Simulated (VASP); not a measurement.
The system is ScIn3.

```
CELL_PARAMETERS angstrom
4.46000 0.00000 0.00000
0.00000 4.46000 0.00000
0.00000 0.00000 4.46000
ATOMIC_POSITIONS crystal
Sc 0.00000 0.00000 0.00000
In 0.00000 0.50000 0.50000
In 0.50000 0.00000 0.50000
In 0.50000 0.50000 0.00000
```

```yaml
Program: VASP 6.6.1
Task: relaxation of volume and atoms at fixed shape
Functional: LDA
Potentials_or_basis: VASP PAW LDA potentials, release 64 (Sc_sv, In_d)
Cutoff: 500 eV
k_mesh: 5 × 5 × 5
Occupations: gaussian, width 0.05 eV
Spin: no spin polarisation
```

At the start: pressure -3.1 GPa; volume 22.18 Å³/atom.

Q: Where does the relaxation end?

A: Over 3 steps the energy falls by 10.2 meV/atom and the volume is 21.18 Å³/atom (-4.5 %); space group Pm-3m (No. 221, to 0.1 Å) before and after.

Step by step:
| step | energy change (eV) | largest force (eV/Å) | pressure (GPa) | volume (Å³) |
| --- | --- | --- | --- | --- |
| 1 | 0.0000 | 0.0000 | -3.13 | 88.72 |
| 2 | -0.0342 | 0.0000 | 1.39 | 83.26 |
| 3 | -0.0406 | 0.0000 | 0.00 | 84.74 |

Final structure:
```
Sc In
1.0
     4.39234    0.00000    0.00000
     0.00000    4.39234    0.00000
     0.00000    0.00000    4.39234
Sc In
1 3
Direct
  0.00000 0.00000 0.00000
  0.00000 0.50000 0.50000
  0.50000 0.00000 0.50000
  0.50000 0.50000 0.00000
```

Timing: the LDA cell relaxation behind this (4 atoms in its input) took 46 s on one MPI rank of Intel Xeon 8481C. Launch command: `mpirun -np 1 vasp_std > vasp.out`. The host was shared, so the time is rough.
